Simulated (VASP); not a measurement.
Runs of VASP 6.6.1 on TiO2. The structure is that of space group C2/m (No. 12), or close to it. The cells are those of the table. 

| level | U | cell | k mesh | cutoff (eV) | gap on the mesh (eV) | pressure (GPa) | largest force (eV/Å) |
| --- | --- | --- | --- | --- | --- | --- | --- |
| RPBE | - | a = 6.304, b = 6.304, c = 6.481 Å, angles 106.2, 106.2, 34.0°, 12 atoms | 8 × 8 × 4 | 520 | 2.98 | (b) | 0.35 |
| PBEsol+U | Ti d U = 6.0 eV | a = 6.435, b = 6.435, c = 6.616 Å, angles 106.2, 106.2, 34.0°, 12 atoms | 8 × 8 × 4 | 600 | 3.52 | 4.1 | 0.82 |
| r2SCAN | - | a = 6.435, b = 6.435, c = 6.616 Å, angles 106.2, 106.2, 34.0°, 12 atoms | 8 × 8 × 4 | 520 | 3.13 | (a) | 0.12 |
| BLYP | - | a = 6.435, b = 6.435, c = 6.616 Å, angles 106.2, 106.2, 34.0°, 12 atoms | 6 × 6 × 3 | 520 | 2.73 | 4.2 | 0.13 |
| PBE exchange alone | - | a = 6.304, b = 6.304, c = 6.481 Å, angles 106.2, 106.2, 34.0°, 12 atoms | 8 × 8 × 4 | 520 | 2.98 | 30.4 | 0.61 |

Alike in all rows: task single point; potentials or basis VASP PAW PBE potentials, release 64 (Ti_sv, O); no spin polarisation; smearing fermi-dirac 0.05 eV.

**Question.** Fill in the values left out.

**Answer.** (a) -4.6; (b) 17.4.

Caveats: the cell stands under pressure (at least some runs); the PAW data sets were made with another functional, which shifts forces and pressure a little (at least some runs); the cell stands under tension (at least some runs).

A k mesh can miss the band edges.

Timing: 5 timed runs behind this (inputs of 12 atoms) took 10 to 39 min of wall time each (median 13 min), on 1 to 4 MPI ranks of various AMD EPYC and Intel Xeon processors. Of these: BLYP single point, 10 min on one MPI rank; PBEsol+U single point, 11 min on 4 MPI ranks; RPBE single point, 37 min on one MPI rank; r2SCAN single point, 39 min on 4 MPI ranks. Each time covers all that its run computed. The hosts were shared, so the times are rough.
